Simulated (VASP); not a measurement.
# C (P6_3/mmc) in VASP: notebook

Runs on C. Level: LDA. Tasks: single point.

All numbers are computed with VASP 6.6.1; they aren't measurements. Logs are shortened: lines on timing, memory, paths and dates and some standing lists are left out, and cuts for length are marked.

## 1. The cell of the first run

Symmetry: P6_3/mmc, No. 194, hexagonal system. Conventional cell: a = 2.577 Å, b = 2.577 Å, c = 7.639 Å, α = 90.00°, β = 90.00°, γ = 120.00°. Within 2.0 Å of C (site symmetry 3m) lie 4 C at 1.49 to 1.55 Å. C (site symmetry 3m) has 4 C at 1.50 to 1.55 Å within 2.0 Å.

## 2. Single point, LDA (atoms displaced along a vibrational mode, the cell strained)

INCAR reads:

```
PREC     = Accurate       # precision mode
ENCUT    = 520            # plane-wave cutoff, eV
EDIFF    = 1E-7           # SCF threshold, eV
ISMEAR   = 0              # smearing method
SIGMA    = 0.05           # smearing width, eV
LREAL    = False          # projectors in reciprocal space
LASPH    = True           # aspherical terms in the spheres
NELM     = 80             # most SCF steps
ALGO     = Normal         # electronic algorithm
ISIF     = 2              # what is computed and relaxed
LWAVE    = False          # write WAVECAR
LCHARG   = False          # write CHGCAR
GGA      = CA             # functional
NBANDS   = 26             # bands
```

KPOINTS reads:

```
Automatic mesh
0
Gamma
  12 12 4
```

POSCAR reads:

```
C
1.0
    2.5767618147      0.0000000000      0.0000000000
   -1.2883809073      2.2315411910      0.0000000000
    0.0000000000      0.0000000000      7.6392674604
C
8
Direct
    0.0000000000      0.0000000000      0.0973191510
    0.0000000000      0.0000000000      0.5973191510
    0.0000000000      0.0000000000      0.4026808490
    0.0000000000      0.0000000000      0.9026808490
    0.3333333333      0.6666666667      0.1521368824
    0.6666666667      0.3333333333      0.6521368824
    0.3333333333      0.6666666667      0.3478631176
    0.6666666667      0.3333333333      0.8478631176
```

Potentials or basis: VASP PAW LDA potentials, release 64 (C).

Launch:

```sh
$ cat potpaw_LDA.64/C/POTCAR > POTCAR
$ mpirun -np 1 vasp_std > vasp.out
```

OUTCAR:

```text
PREC = Accurate
   ENCUT = 520
   EDIFF = 1E-7
   ISMEAR = 0
   LREAL = False
   LASPH = True
   NELM = 80
   ISIF = 2
   GGA = CA

 ion  position               nearest neighbor table
   1  0.000  0.000  0.097-   4 1.49   5 1.55   5 1.55   5 1.55
   2  0.000  0.000  0.597-   3 1.49   6 1.55   6 1.55   6 1.55
   3  0.000  0.000  0.403-   2 1.49   7 1.55   7 1.55   7 1.55
   4  0.000  0.000  0.903-   1 1.49   8 1.55   8 1.55   8 1.55
   5  0.333  0.667  0.152-   7 1.50   1 1.55   1 1.55   1 1.55
   6  0.667  0.333  0.652-   8 1.50   2 1.55   2 1.55   2 1.55
   7  0.333  0.667  0.348-   5 1.50   3 1.55   3 1.55   3 1.55
   8  0.667  0.333  0.848-   6 1.50   4 1.55   4 1.55   4 1.55

  LATTYP: Found a hexagonal cell.
 ALAT       =     2.5767618147
 C/A-ratio  =     2.9646773779

  Lattice vectors:

 A1 = (   2.5767618147,   0.0000000000,   0.0000000000)
 A2 = (  -1.2883809073,   2.2315411910,   0.0000000000)
 A3 = (   0.0000000000,   0.0000000000,   7.6392674604)

Analysis of symmetry for initial positions (statically):
=====================================================================
 Subroutine PRICEL returns:
 Original cell was already a primitive cell.

 Routine SETGRP: Setting up the symmetry group for a
 hexagonal supercell.

 Subroutine GETGRP returns: Found 24 space group operations
 (whereof 12 operations were pure point group operations)
 out of a pool of 24 trial point group operations.

The static configuration has the point symmetry D_3d.
 The point group associated with its full space group is D_6h.

Analysis of symmetry for dynamics (positions and initial velocities):
=====================================================================
 Subroutine PRICEL returns:
 Original cell was already a primitive cell.

 Routine SETGRP: Setting up the symmetry group for a
 hexagonal supercell.

 Subroutine GETGRP returns: Found 24 space group operations
 (whereof 12 operations were pure point group operations)
 out of a pool of 24 trial point group operations.

The dynamic configuration has the point symmetry D_3d.
 The point group associated with its full space group is D_6h.

 Subroutine INISYM returns: Found 24 space group operations
 (whereof 12 operations are pure point group operations),
 and found     1 'primitive' translations

----------------------------------------------------------------------------------------

[... 103 lines left out ...]
   NELM   =     80;   NELMIN=  2; NELMDL= -5     # of ELM steps
   EDIFF  = 0.1E-06   stopping-criterion for ELM
   LREAL  =      F    real-space projection
   EDIFFG = 0.1E-05   stopping-criterion for IOM
   NSW    =      0    number of steps for IOM
   IBRION =     -1    ionic relax: 0-MD 1-quasi-New 2-CG
   NFREE  =      0    steps in history (QN), initial steepest desc. (CG)
   ISIF   =      2    stress and relaxation
   ISYM   =      2    0-nonsym 1-usesym 2-fastsym
   POTIM  = 0.5000    time-step for ionic-motion
   TEBEG  =    0.0;   TEEND  =   0.0 temperature during run
   PSTRESS=    0.0 pullay stress
   NELECT =      32.0000    total number of electrons
   NUPDOWN=      -1.0000    fix difference up-down
   EMIN   =  10.00;   EMAX   =-10.00  energy-range for DOS
   EFERMI =   0.00;   METHOD = LEGACY
   ISMEAR =     0;   SIGMA  =   0.05  broadening in eV -4-tet -1-fermi 0-gaus
   EFERMI_NEDOS =   21; number of points for ismear=-14 and -15
   IALGO  =     38    algorithm
   IMIX   =      4    mixing-type and parameters
     AMIX     =   0.40;   BMIX     =  1.00
     AMIX_MAG =   1.60;   BMIX_MAG =  1.00
  volume/ion in A,a.u.               =       5.49        37.05
  Fermi-wavevector in a.u.,A,eV,Ry     =   1.473040  2.783642 29.522556  2.169847
  Thomas-Fermi vector in A             =   2.587981
   LORBIT       =      0    0 simple, 1 ext, 2 COOP (PROOUT), +10 PAW based schemes
   GGA     = CA    functional components
   LHFCALC =     F    Hartree Fock is set to
   AEXX    =    0.0000 exact exchange contribution
   IVDW    =     0    specifies the selected vdW correction
   LEPSILON=     F    determine dielectric tensor
   LRPA    =     F    only Hartree local field effects (RPA)
 non-spin polarized calculation
 Gauss-broadening in eV      SIGMA  =   0.05
  energy-cutoff  :      520.00
  volume of cell :       43.93
 maximum number of plane-waves:      1198
 NGX is ok and might be reduce to    20

 number of electron      32.0000000 magnetization

 Free energy of the ion-electron system (eV)
  ---------------------------------------------------
  ext. energy  EPLUGINS =         0.00000000
  ---------------------------------------------------
  free energy    TOTEN  =       -79.37559051 eV

  energy without entropy =      -79.37559051  energy(sigma->0) =      -79.37559051

 E-fermi :  11.0720     XC(G=0): -13.6533

 val. band max:       10.8146542588   @ k =   0.0000   0.0000   0.0000
 cond. band min:      13.3756040446   @ k =   0.5000   0.0000   0.0000
 fundamental gap:      2.5609497858
 Fermi energy:        11.0720139295

 k-point     1 :       0.0000    0.0000    0.0000
  band No.  band energies     occupation
      1     -11.5735      2.00000
      2      -9.5844      2.00000
      3      -9.5311      2.00000
      4      -4.1067      2.00000
      5      -3.2199      2.00000
      6       5.0019      2.00000
[... 685 lines left out ...]
     25      21.3658      0.00000
     26      23.4248      0.00000

 [... further k-points ...]
[... 5 lines left out ...]
  --------------------------------------------------------------------------------------
  -------------------------------------------------------------------------------------
  Total      -10.1709487    -10.1709487     26.3150476     -0.0000000     -0.0000000      0.0000000
  in kB     -370.9720151   -370.9720151    959.8068468     -0.0000000     -0.0000000      0.0000000
  external PRESSURE =      72.6209389 kB  Pullay stress =       0.0000000 kB

 VOLUME and BASIS-vectors are now :
 -----------------------------------------------------------------------------
  energy-cutoff  :      520.00
  volume of cell :       43.93
      direct lattice vectors                 reciprocal lattice vectors
     2.576761815  0.000000000  0.000000000     0.388083988  0.224060395  0.000000000
    -1.288380907  2.231541191  0.000000000     0.000000000  0.448120789  0.000000000
     0.000000000  0.000000000  7.639267460     0.000000000  0.000000000  0.130902604

 POSITION                                       TOTAL-FORCE (eV/Angst)
 -----------------------------------------------------------------------------------
      0.00000      0.00000      0.74345        -0.000000      0.000000     -2.251855
      0.00000      0.00000      4.56308         0.000000      0.000000     -2.251855
      0.00000      0.00000      3.07619        -0.000000      0.000000      2.251855
      0.00000      0.00000      6.89582         0.000000     -0.000000      2.251855
     -0.00000      1.48769      1.16221        -0.000000      0.000000      1.166453
      1.28838      0.74385      4.98185         0.000000     -0.000000      1.166453
     -0.00000      1.48769      2.65742        -0.000000      0.000000     -1.166453
      1.28838      0.74385      6.47705         0.000000     -0.000000     -1.166453
 -----------------------------------------------------------------------------------
    total drift:                               -0.000000     -0.000000     -0.000000

  FREE ENERGIE OF THE ION-ELECTRON SYSTEM (eV)
  ---------------------------------------------------
  free  energy   TOTEN  =       -79.3755905147 eV

  energy  without entropy=      -79.3755905147  energy(sigma->0) =      -79.37559051
```

stdout:

```text
POSCAR found type information on POSCAR C
 POSCAR found :  1 types and       8 ions
 scaLAPACK will be used
 LDA part: xc-table for (Slater(with rela. corr.)+CA(PZ))
 , standard interpolation
 POSCAR, INCAR and KPOINTS ok, starting setup
 FFT: planning ... GRIDC
 FFT: planning ... GRID_SOFT
 FFT: planning ... GRID
 WAVECAR not read
 entering main loop
```

Run time: 42 s. Hardware: 1 thread of Intel Xeon 8481C, shared host; peak memory 0.16 GiB.

Results:

```
Free energy            : -79.3756 eV
Pressure               : 7.3 GPa
Largest force          : 2.252 eV/Å
Band gap on the k mesh : 2.56 eV (least direct gap 4.12 eV)
```

Forces on the atoms (eV/Å):
```
C    0.000  0.000 -2.252
C    0.000  0.000 -2.252
C    0.000  0.000  2.252
C    0.000  0.000  2.252
C    0.000  0.000  1.166
C    0.000  0.000  1.166
C    0.000  0.000 -1.166
C    0.000  0.000 -1.166
```

Caveat: the cell differs from its parent crystal (atoms displaced along a vibrational mode, the cell strained); the stress differs along the axes, from -37 to 96 GPa; forces of over 1 eV/Å act on the atoms, so gaps and moduli don't describe the material at rest.

(Continued in part 2 of 2.)
